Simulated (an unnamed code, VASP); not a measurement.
## One calculation of SrOs, two programs

INCAR

```
ALGO     = Normal         # electronic algorithm
EDIFF    = 1E-7           # SCF threshold, eV
ENCUT    = 520            # plane-wave cutoff, eV
GGA      = PE             # functional
ISIF     = 2              # what is computed and relaxed
ISMEAR   = 0              # smearing method
LASPH    = True           # aspherical terms in the spheres
LCHARG   = False          # write CHGCAR
LREAL    = False          # projectors in reciprocal space
LWAVE    = False          # write WAVECAR
NBANDS   = 16             # bands
NELM     = 60             # most SCF steps
PREC     = Accurate       # precision mode
SIGMA    = 0.1            # smearing width, eV
```

KPOINTS

```
k-points
0
Gamma
  6 6 4
```

Contents of POSCAR:

```
SrOs
1.0
    3.3217108129      0.0000000000      0.0000000000
    0.0000000000      3.3217108129      0.0000000000
    0.0000000000      0.0000000000      4.3538138154
Sr Os
1 1
Direct
    0.5000000000      0.5000000000      0.5000000000
    0.0000000000      0.0000000000      0.0000000000
```

Input for the unnamed code:

```yaml
crystal:
  lattice:
    - [3.3217108129, 0.0, 0.0]
    - [0.0, 3.3217108129, 0.0]
    - [0.0, 0.0, 4.3538138154]
  atoms:
    - { symbol: Sr, position: [0.5, 0.5, 0.5] }
    - { symbol: Os, position: [0.0, 0.0, 0.0] }
basis:
  ecutwfc: 420
kpoints:
  mp_grid: { grid: [6, 6, 4] }
hamiltonian:
  xc: pbe
scf:
  occupations: { method: gaussian, width: 0.1 }
  lower_state_search: "off"
output:
  forces: true
  stress: true
  eigenvalues: true
```

Alike in both runs: task single point; functional PBE; k mesh 6 × 6 × 4; occupations gaussian, width 0.1 eV; no spin polarisation.

|  | VASP | unnamed code |
| --- | --- | --- |
| version | VASP 6.6.1 | unnamed code |
| potentials or method | VASP PAW PBE potentials, release 64 (Sr_sv, Os) | scalar-relativistic, plane waves, PAW |
| plane-wave cutoff (eV) | 520 | 420 |
| valence electrons in the cell | 18 | 26 |

```tsv
	VASP	unnamed code	unnamed code less VASP
gap on the k mesh at the Fermi level (eV)	none	none	-
pressure (GPa)	-2.7	-3.0	-0.25
traceless stress, the component that is largest in VASP (GPa)	3.78	3.93	+0.147
```

A gap of «none» marks a metal or a gap that the smearing closes. VASP's potentials hold 18 valence electrons a cell and the unnamed code's 26, so a difference there can come from the potentials and not from the codes.

The k mesh is coarse, so the values compare programs but aren't converged. Spin-orbit coupling is off throughout.

How long it took:

|  | unnamed code | VASP |
| --- | --- | --- |
| wall time | 1.5 s | not given |
| run on | 1 thread | 1 core |
| processor | Arm Neoverse V2 | Intel Xeon 6975P-C (Granite Rapids) |
| launch command | `dft run input.yaml --threads 1 --pin off --max-ram 2560MiB --backend cpu --events-out ev --progress --plain --runs-dir out` | `mpirun -np 1 vasp_std > vasp.out` |

Each time is that of a single run on a host shared with other jobs, which can slow it. A run may also have computed things that aren't shown. The unnamed code was a development build.
